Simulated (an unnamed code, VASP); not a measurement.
One calculation of Pb, two programs

File INCAR:

```
SYSTEM = Pb
PREC = Accurate
ENCUT = 600
EDIFF = 1E-6
ISMEAR = 0
SIGMA = 0.1
LREAL = .FALSE.
LASPH = .TRUE.
NELM = 80
ALGO = Fast
ISIF = 3
LWAVE = .FALSE.
LCHARG = .FALSE.
GGA = PS
IBRION = 2
NSW = 80
EDIFFG = -0.01
```

Contents of KPOINTS:

```
regular mesh
0
G
  12 12 12
  0 0 0
```

Contents of POSCAR:

```
Pb
1.0
    5.6045067080      0.0000000000      0.0000000000
   -2.8022533540      4.8536451848      0.0000000000
    0.0000000000      0.0000000000      3.3225725135
Pb
3
Direct
    0.0000000000      0.0000000000      0.0000000000
    0.3333333333      0.6666666667      0.5000000000
    0.6666666667      0.3333333333      0.5000000000
```

Input for the unnamed code:

```yaml
crystal:
  lattice:
    - [5.604506708, 0.0, 0.0]
    - [-2.802253354, 4.8536451848, 0.0]
    - [0.0, 0.0, 3.3225725135]
  atoms:
    - { symbol: Pb, position: [0.0, 0.0, 0.0] }
    - { symbol: Pb, position: [0.3333333333, 0.6666666667, 0.5] }
    - { symbol: Pb, position: [0.6666666667, 0.3333333333, 0.5] }
basis:
  ecutwfc: 420
kpoints:
  mp_grid: { grid: [12, 12, 12] }
hamiltonian:
  xc: pbesol
scf:
  occupations: { method: gaussian, width: 0.1 }
output:
  forces: true
  stress: true
  eigenvalues: true
relax:
  adjacent_minimum: "off"
  f_tol: 0.01
  max_steps: 60
  cell: { stress_tol: 0.1 }
```

Alike in both runs: task relaxation of cell and atoms; functional PBEsol; k mesh 12 × 12 × 12; occupations gaussian, width 0.1 eV; no spin polarisation.

```csv
,VASP,unnamed code
version,VASP 6.6.1,unnamed code
potentials or method,"VASP PAW PBE potentials, release 64 (Pb_d)","scalar-relativistic, plane waves, PAW"
plane-wave cutoff (eV),600,420
valence electrons in the cell,42,42
```

```csv
,VASP,unnamed code,unnamed code less VASP
"gap on the k mesh at the Fermi level, each at its own relaxed structure (eV)",none,none,-
relaxed volume (Å³/atom),30.19,30.20,+0.008
relaxed length of the cell vector where the two differ most in proportion (Å),3.328,3.329,+0.0013
```

VASP's potentials were made for PBE, not for PBEsol. A gap of «none» marks a metal or a gap that the smearing closes.

Spin-orbit coupling is off throughout.

Cost of the runs:

|  | unnamed code | VASP |
| --- | --- | --- |
| wall time | 49 s | not given |
| run on | 1 thread | 1 core |
| processor | Intel Xeon Platinum 8259CL (Skylake/Cascade Lake) | Intel Xeon Platinum 8488C (Sapphire Rapids) |
| launch command | `dft run input.yaml --threads 1 --pin off --max-ram 2560MiB --backend cpu --events-out ev --progress --plain --runs-dir out` | `mpirun -np 1 vasp_std > vasp.out` |

Each run was timed once on a shared host, so it is rough. The unnamed code's time covers its whole relaxation, of 3 steps. The unnamed code was a development build. These times show the scale of the cost.
